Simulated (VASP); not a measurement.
LiBiSe2, 4 atoms in the cell. It takes space group R-3m (No. 166, trigonal). The conventional cell has a = 4.097 Å, b = 4.097 Å, c = 19.682 Å, α = 90.00°, β = 90.00°, γ = 120.00°. Li (site symmetry -3m) has 6 Se at 2.82 Å within 3.7 Å. Bi (site symmetry -3m) has 6 Se at 2.94 Å and 6 Li at 4.04 Å and 6 Bi at 4.10 Å within 4.1 Å. Within 3.7 Å of Se (site symmetry 3m) lie 3 Li at 2.82 Å and 3 Bi at 2.94 Å. 

| Property | Result |
| --- | --- |
| Program | VASP 6.6.1 |
| Task | single point |
| Functional | r2SCAN |
| Dispersion | rVV10 |
| Potentials or basis | VASP PAW PBE potentials, release 64 (Li_sv, Bi_d, Se) |
| Cutoff | 520 eV |
| k mesh | 8 × 8 × 8 |
| Occupations | fermi-dirac, width 0.03 eV |
| Spin | no spin polarisation |
| Dipole correction | no |
| Further INCAR settings | ALGO = Normal; EDIFF = 1e-07; NBANDS = 23 |

Potentials or basis: VASP PAW PBE potentials, release 64 (Li_sv, Bi_d, Se).

Command:

```console
$ cat potpaw_PBE.64/Li_sv/POTCAR potpaw_PBE.64/Bi_d/POTCAR potpaw_PBE.64/Se/POTCAR > POTCAR
$ cp INCAR.step1 INCAR
$ mpirun -np 1 vasp_std > vasp.out
$ cp INCAR.step2 INCAR
$ mpirun -np 1 vasp_std > vasp.out
```

Hardware: 1 thread of Intel(R) Xeon(R) Platinum 8375C CPU @ 2.90GHz (Ice Lake), on a shared host.

**Question.** How long does it take, and how much memory?

**Answer.** Run time: 34 min on 1 thread of Intel(R) Xeon(R) Platinum 8375C CPU @ 2.90GHz (Ice Lake) (shared host), peak memory 1.1 GiB. Counts: k points 65.
